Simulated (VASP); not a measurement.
CdTe, 2 atoms in the cell. Symmetry: F-43m, No. 216, cubic system. Conventional cell: a = 6.720 Å, b = 6.720 Å, c = 6.720 Å, α = 90.00°, β = 90.00°, γ = 90.00°. Within 3.8 Å of Cd (site symmetry -43m) lie 4 Te at 2.91 Å. Within 3.8 Å of Te (site symmetry -43m) lie 4 Cd at 2.91 Å. 

```yaml
Program: VASP 6.6.1
Task: single point
Functional: RPBE
Potentials_or_basis: VASP PAW PBE potentials, release 64 (Cd, Te)
Cutoff: 500 eV
k_mesh: 8 × 8 × 8
Occupations: gaussian, width 0.02 eV
Spin: no spin polarisation
Dipole_correction: no
Further_INCAR_settings: ALGO = Normal; EDIFF = 1e-06; NBANDS = 16
```

Potentials or basis: VASP PAW PBE potentials, release 64 (Cd, Te).

Command:

```bash
$ cat potpaw_PBE.64/Cd/POTCAR potpaw_PBE.64/Te/POTCAR > POTCAR
$ mpirun -np 1 vasp_std > vasp.out
```

Hardware: 1 thread of AMD EPYC (Zen 3), on a shared host.

Estimate the wall time of this run.

Wall time 34 s on 1 thread of AMD EPYC (Zen 3) (shared host), peak memory 0.19 GiB. Counts: scf iterations 12, k points 29.
